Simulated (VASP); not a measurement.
Wanted: the native input for a VASP 6.6.1 run.

| Item | Value |
| --- | --- |
| Task | dielectric tensor |
| Functional | PBEsol |
| Dispersion | D3(BJ) |
| Potentials or basis | VASP PAW PBE potentials, release 64 (Cd, S) |
| Cutoff | 400 eV |
| k mesh | 4 × 4 × 4, shifted |
| Occupations | gaussian, width 0.01 eV |
| Spin | no spin polarisation |
| Dipole correction | no |
| Further INCAR settings | ALGO = Normal; EDIFF = 1e-08; ISYM = -1 |

The structure of CdS lies in POSCAR:

```
CdS
1.0
    0.0000000000      2.7532440000      2.7532440000
    2.7532440000      0.0000000000      2.7532440000
    2.7532440000      2.7532440000      0.0000000000
Cd S
1 1
Direct
    0.0000000000      0.0000000000      0.0000000000
    0.5000000000      0.5000000000      0.5000000000
```

One way to write it, as run:

INCAR

```
SYSTEM = CdS
PREC = Accurate ; ENCUT = 400
EDIFF = 1E-8 ; ISMEAR = 0
SIGMA = 0.01 ; LREAL = .False.
LASPH = .True. ; NELM = 120
ALGO = Normal ; ISIF = 2
LWAVE = .False. ; LCHARG = .False.
GGA = PS ; IVDW = 12
LEPSILON = .True. ; ISYM = -1
GGA_COMPAT = .False.
```

KPOINTS

```
explicit points
32
Reciprocal
  0.12500000   0.12500000   0.12500000 2
  0.12500000   0.12500000   0.37500000 2
  0.12500000   0.12500000   0.62500000 2
  0.12500000   0.12500000   0.87500000 2
  0.12500000   0.37500000   0.12500000 2
  0.12500000   0.37500000   0.37500000 2
  0.12500000   0.37500000   0.62500000 2
  0.12500000   0.37500000   0.87500000 2
  0.12500000   0.62500000   0.12500000 2
  0.12500000   0.62500000   0.37500000 2
  0.12500000   0.62500000   0.62500000 2
  0.12500000   0.62500000   0.87500000 2
  0.12500000   0.87500000   0.12500000 2
  0.12500000   0.87500000   0.37500000 2
  0.12500000   0.87500000   0.62500000 2
  0.12500000   0.87500000   0.87500000 2
  0.37500000   0.12500000   0.12500000 2
  0.37500000   0.12500000   0.37500000 2
  0.37500000   0.12500000   0.62500000 2
  0.37500000   0.12500000   0.87500000 2
  0.37500000   0.37500000   0.12500000 2
  0.37500000   0.37500000   0.37500000 2
  0.37500000   0.37500000   0.62500000 2
  0.37500000   0.37500000   0.87500000 2
  0.37500000   0.62500000   0.12500000 2
  0.37500000   0.62500000   0.37500000 2
  0.37500000   0.62500000   0.62500000 2
  0.37500000   0.62500000   0.87500000 2
  0.37500000   0.87500000   0.12500000 2
  0.37500000   0.87500000   0.37500000 2
  0.37500000   0.87500000   0.62500000 2
  0.37500000   0.87500000   0.87500000 2
```

Potentials or basis: VASP PAW PBE potentials, release 64 (Cd, S).

Command:

```console
$ cat potpaw_PBE.64/Cd/POTCAR potpaw_PBE.64/S/POTCAR > POTCAR
$ mpirun -np 1 vasp_std > vasp.out
```

Results of the run:

```
Band gap on the k mesh                  : 1.00 eV (least direct gap 2.49 eV)
Electronic dielectric tensor (diagonal) : 9.72
Born charges (mean of the diagonal)     : Cd +3.03; S -3.03 e
Dispersion energy per atom              : -0.320 eV
```

Caveat: three body term missing; a shifted mesh leaves out Γ, where band edges can lie.

Wall time 4.2 min on 1 thread of Intel Xeon 8259CL, on a shared host, peak memory 0.19 GiB.
